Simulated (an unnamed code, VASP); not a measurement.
## NbH2 in VASP and in the unnamed code

The input INCAR:

```
SYSTEM = NbH2
ALGO = Normal ; EDIFF = 1E-7
ENCUT = 520 ; GGA = PS
ISIF = 2 ; ISMEAR = 0
LASPH = .TRUE. ; LCHARG = .FALSE.
LREAL = .FALSE. ; LWAVE = .FALSE.
NBANDS = 14 ; NELM = 60
PREC = Accurate ; SIGMA = 0.15
```

KPOINTS

```
k-points
0
G
  16 16 16
  0 0 0
```

The input POSCAR:

```
NbH2
1.0
    0.0000000000      2.1968273829      2.1968273829
    2.1968273829      0.0000000000      2.1968273829
    2.1968273829      2.1968273829      0.0000000000
Nb H
1 2
Direct
    0.0000000000      0.0000000000      0.0000000000
    0.2500000000      0.2500000000      0.2500000000
    0.7500000000      0.7500000000      0.7500000000
```

Input for the unnamed code:

```yaml
crystal:
  lattice:
    - [0.0, 2.1968273829, 2.1968273829]
    - [2.1968273829, 0.0, 2.1968273829]
    - [2.1968273829, 2.1968273829, 0.0]
  atoms:
    - { symbol: Nb, position: [0.0, 0.0, 0.0] }
    - { symbol: H, position: [0.25, 0.25, 0.25] }
    - { symbol: H, position: [0.75, 0.75, 0.75] }
basis:
  ecutwfc: 520.0
kpoints:
  mp_grid: { grid: [16, 16, 16] }
hamiltonian:
  xc: pbesol
  pseudopotentials: { kind: paw }
scf:
  occupations: { method: gaussian, width: 0.15 }
output:
  forces: true
  stress: true
  eigenvalues: true
```

Alike in both runs: task single point; functional PBEsol; k mesh 16 × 16 × 16; occupations gaussian, width 0.15 eV; no spin polarisation.

```csv
,VASP,unnamed code
version,VASP 6.6.1,unnamed code
potentials or method,"VASP PAW PBE potentials, release 64 (Nb_sv, H)","scalar-relativistic, plane waves, PAW"
plane-wave cutoff (eV),520,520
valence electrons in the cell,15,15
```

```tsv
	VASP	unnamed code	unnamed code less VASP
gap on the k mesh at the Fermi level (eV)	none	none	-
pressure (GPa)	18.5	19.0	+0.50
```

VASP's potentials were made for PBE, not for PBEsol. A gap of «none» marks a metal or a gap that the smearing closes. With one functional, cell and mesh, what is left measures potentials, basis and numerics.

Time and hardware:

|  | VASP | unnamed code |
| --- | --- | --- |
| wall time | not given | 4.2 s |
| run on | 1 core | 1 thread |
| processor | Intel Xeon 6975P-C (Granite Rapids) | Arm Neoverse N1 |
| launch command | `mpirun -np 1 vasp_std > vasp.out` | `dft run input.yaml --threads 1 --pin off --max-ram 2048MiB --backend cpu --events-out ev --progress --plain --runs-dir out` |

Each time is that of a single run on a host shared with other jobs, which can slow it. A run may also have computed things that aren't shown. The unnamed code was a development build. These times show the scale of the cost.
